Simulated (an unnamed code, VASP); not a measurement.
SiO2 in VASP and in the unnamed code

POSCAR

```
SiO2
1.0
   -1.7448930152      1.7448930152      4.2029927116
    1.7448930152     -1.7448930152      4.2029927116
    1.7448930152      1.7448930152     -4.2029927116
Si O
2 4
Direct
    0.0000000000      0.0000000000      0.0000000000
    0.7500000000      0.2500000000      0.5000000000
    0.9590521404      0.4590521404      0.5000000000
    0.2090521404      0.2090521404      0.0000000000
    0.5409478596      0.0409478596      0.5000000000
    0.7909478596      0.7909478596      0.0000000000
```

File INCAR.step1:

```
PREC = Accurate
ENCUT = 520
ISMEAR = 0
SIGMA = 0.02
LREAL = F
LASPH = T
NELM = 80
NBANDS = 25
GGA = PE
ALGO = Normal
EDIFF = 1E-4
LWAVE = T
LCHARG = F
```

File INCAR.step2:

```
PREC = Accurate
ENCUT = 520
EDIFF = 1E-6
ISMEAR = 0
SIGMA = 0.02
LREAL = F
LASPH = T
NELM = 80
ALGO = Normal
ISIF = 2
LWAVE = F
LCHARG = F
METAGGA = R2SCAN
LMIXTAU = T
NBANDS = 25
ISTART = 1
```

The input KPOINTS:

```
regular mesh
0
Gamma
  10 10 10
```

Input for the unnamed code:

```yaml
crystal:
  lattice:
    - [-1.7448930152, 1.7448930152, 4.2029927116]
    - [1.7448930152, -1.7448930152, 4.2029927116]
    - [1.7448930152, 1.7448930152, -4.2029927116]
  atoms:
    - { symbol: Si, position: [0.0, 0.0, 0.0] }
    - { symbol: Si, position: [0.75, 0.25, 0.5] }
    - { symbol: O, position: [0.9590521404, 0.4590521404, 0.5] }
    - { symbol: O, position: [0.2090521404, 0.2090521404, 0.0] }
    - { symbol: O, position: [0.5409478596, 0.0409478596, 0.5] }
    - { symbol: O, position: [0.7909478596, 0.7909478596, 0.0] }
basis:
  ecutwfc: 500
kpoints:
  mp_grid: { grid: [10, 10, 10] }
  band_path: { path: [VBM, CBM], npoints: 2 }
hamiltonian:
  xc: r2scan
scf:
  occupations: { method: gaussian, width: 0.02 }
output:
  forces: true
  stress: true
  eigenvalues: true
checkpoint:
  read: start.run
  write: ck
  compress: false
  write_wavefunctions: false
  write_every: 100000
```

Alike in both runs: task single point; functional r2SCAN; k mesh 10 × 10 × 10; occupations gaussian, width 0.02 eV; no spin polarisation.

|  | VASP | unnamed code |
| --- | --- | --- |
| version | VASP 6.6.1 | unnamed code |
| potentials or method | VASP PAW PBE potentials, release 64 (Si, O) | scalar-relativistic, plane waves, PAW |
| plane-wave cutoff (eV) | 520 | 500 |
| valence electrons in the cell | 32 | 32 |

```tsv
	VASP	unnamed code	unnamed code less VASP
gap on the k mesh at the Fermi level (eV)	7.22	7.22	+0.003
least direct gap on the mesh (eV)	7.98	7.98	+0.003
pressure (GPa)	0.4	0.0	-0.41
traceless stress, the component that is largest in VASP (GPa)	0.54	0.00	-0.532
rms of the force components (eV/Å)	0.004	0.000	-0.0045
```

VASP's potentials were made for PBE, not for r2SCAN. Atom by atom the forces differ by 0.005 eV/Å (rms over components). The functional is the same, so the differences come from potentials, cutoffs and numerics.

How long it took:

- unnamed code: 26 s of wall time on 1 thread of an AMD EPYC 7R43 (Zen 3), started by `dft run input.yaml --threads 1 --pin off --max-ram 2560MiB --backend cpu --events-out ev --progress --plain --runs-dir out`.

Each time is that of a single run on a shared host, so it is rough. A time includes anything else that the run computed. The unnamed code was a development build. These times show the scale of the cost.
